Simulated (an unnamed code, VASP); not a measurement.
## CeHf3O8 in VASP and in the unnamed code

```
CELL_PARAMETERS angstrom
5.45202 0.00000 0.00000
0.00000 5.45202 0.00000
0.00000 0.00000 5.45202
ATOMIC_POSITIONS crystal
Ce 0.00000 0.00000 0.00000
Hf 0.50000 0.00000 0.50000
Hf 0.00000 0.50000 0.50000
Hf 0.50000 0.50000 0.00000
O 0.25000 0.25000 0.25000
O 0.75000 0.25000 0.75000
O 0.25000 0.75000 0.75000
O 0.75000 0.75000 0.25000
O 0.75000 0.75000 0.75000
O 0.25000 0.75000 0.25000
O 0.75000 0.25000 0.25000
O 0.25000 0.25000 0.75000
```

Alike in both runs: task relaxation of cell and atoms; functional PBE; k mesh 4 × 4 × 4; occupations gaussian, width 0.1 eV; no spin polarisation.

```csv
,VASP,unnamed code
version,VASP 6.6.1,unnamed code
potentials or method,"VASP PAW PBE potentials, release 64 (Ce, Hf_pv, O)","scalar-relativistic, plane waves, PAW"
plane-wave cutoff (eV),600,420
valence electrons in the cell,90,138
```

The unnamed code gave:

| Quantity | Value |
| --- | --- |
| gap on the k mesh at the Fermi level, each at its own relaxed structure (eV) | 2.03 |
| relaxed volume (Å³/atom) | 11.65 |
| relaxed length of the cell vector where the two differ most in proportion (Å) | 5.190 |

Question: Estimate VASP's values.

Answer: gap on the k mesh at the Fermi level, each at its own relaxed structure (eV): 2.05; relaxed volume (Å³/atom): 11.51; relaxed length of the cell vector where the two differ most in proportion (Å): 5.169.

VASP's potentials hold 90 valence electrons a cell and the unnamed code's 138, so a difference there can come from the potentials and not from the codes.

Neither program's run includes spin-orbit coupling.

Time and hardware:

- unnamed code: 87 s of wall time on 1 thread of an Arm Neoverse V2, started by `dft run input.yaml --threads 1 --pin off --max-ram 2560MiB --backend cpu --events-out ev --progress --plain --runs-dir out`.

Each run was timed once on a host shared with other jobs, which can slow it. The unnamed code's time covers its whole relaxation, of 7 steps. The unnamed code was a development build. These times show the scale of the cost.
